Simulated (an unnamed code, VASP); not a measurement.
## One calculation of ZnSb2C, two programs

POSCAR

```
ZnSb2C
1.0
    3.9632894214      0.0000000000      0.0000000000
    0.0000000000      3.9632894214      0.0000000000
    0.0000000000      0.0000000000     11.7948072351
Zn Sb C
2 4 2
Direct
    0.5000000000      0.0000000000      0.8557296162
    0.0000000000      0.5000000000      0.1442703838
    0.5000000000      0.5000000000      0.0000000000
    0.0000000000      0.0000000000      0.2952199251
    0.5000000000      0.5000000000      0.5000000000
    0.0000000000      0.0000000000      0.7047800749
    0.5000000000      0.0000000000      0.4011801944
    0.0000000000      0.5000000000      0.5988198056
```

INCAR.step1

```
SYSTEM = ZnSb2C
PREC = Accurate ; ENCUT = 520
ISMEAR = -1 ; SIGMA = 0.02
LREAL = .False. ; LASPH = .True.
NELM = 80 ; NBANDS = 36
GGA = PE ; ALGO = Normal
EDIFF = 1E-4 ; LWAVE = .True.
LCHARG = .False.
```

INCAR.step2

```
SYSTEM = ZnSb2C
PREC = Accurate ; ENCUT = 520
EDIFF = 1E-7 ; ISMEAR = -1
SIGMA = 0.02 ; LREAL = .False.
LASPH = .True. ; NELM = 80
ALGO = Normal ; ISIF = 2
LWAVE = .False. ; LCHARG = .False.
METAGGA = R2SCAN ; LMIXTAU = .True.
NBANDS = 36 ; ISTART = 1
```

Contents of KPOINTS:

```
Automatic mesh
0
Gamma
  6 6 2
  0 0 0
```

Input for the unnamed code:

```yaml
crystal:
  lattice:
    - [3.9632894214, 0.0, 0.0]
    - [0.0, 3.9632894214, 0.0]
    - [0.0, 0.0, 11.7948072351]
  atoms:
    - { symbol: Zn, position: [0.5, 0.0, 0.8557296162] }
    - { symbol: Sb, position: [0.5, 0.5, 0.0] }
    - { symbol: Zn, position: [0.0, 0.5, 0.1442703838] }
    - { symbol: Sb, position: [0.0, 0.0, 0.2952199251] }
    - { symbol: C, position: [0.5, 0.0, 0.4011801944] }
    - { symbol: Sb, position: [0.5, 0.5, 0.5] }
    - { symbol: C, position: [0.0, 0.5, 0.5988198056] }
    - { symbol: Sb, position: [0.0, 0.0, 0.7047800749] }
kpoints:
  mp_grid: { grid: [6, 6, 2] }
hamiltonian:
  xc: r2scan
scf:
  occupations: { method: fermi_dirac, width: 0.02 }
  n_extra_bands: 6
output:
  forces: true
  stress: true
  eigenvalues: true
```

Alike in both runs: task single point; functional r2SCAN; k mesh 6 × 6 × 2; occupations fermi-dirac, width 0.02 eV; no spin polarisation.

|  | VASP | unnamed code |
| --- | --- | --- |
| version | VASP 6.6.1 | unnamed code |
| potentials or method | VASP PAW PBE potentials, release 64 (Zn, Sb, C) | plane waves, PAW |
| plane-wave cutoff (eV) | 520 | 500 |
| valence electrons in the cell | 52 | 92 |

|  | VASP | unnamed code | unnamed code less VASP |
| --- | --- | --- | --- |
| pressure (GPa) | -3.6 | -3.8 | -0.13 |
| rms of the force components (eV/Å) | 0.047 | 0.048 | +0.0009 |

VASP's potentials were made for PBE, not for r2SCAN. With one functional, cell and mesh, what is left measures potentials, basis and numerics. VASP's potentials hold 52 valence electrons a cell and the unnamed code's 92, so a difference there can come from the potentials and not from the codes.

Neither program's run includes spin-orbit coupling.

Cost of the runs:

|  | unnamed code | VASP |
| --- | --- | --- |
| wall time | 23 s | not given |
| run on | 2 threads | 1 core |
| processor | Arm Neoverse V1 | virtual AMD Turin |
| launch command | `dft run input.yaml --threads 2 --pin off --max-ram 3686MiB --backend cpu --events-out ev --progress --plain --runs-dir out` | `mpirun -np 1 vasp_std > vasp.out` |

Each run was timed once on a shared host, so it is rough. A run may also have computed things that aren't shown. The unnamed code was a development build. These times show the scale of the cost.
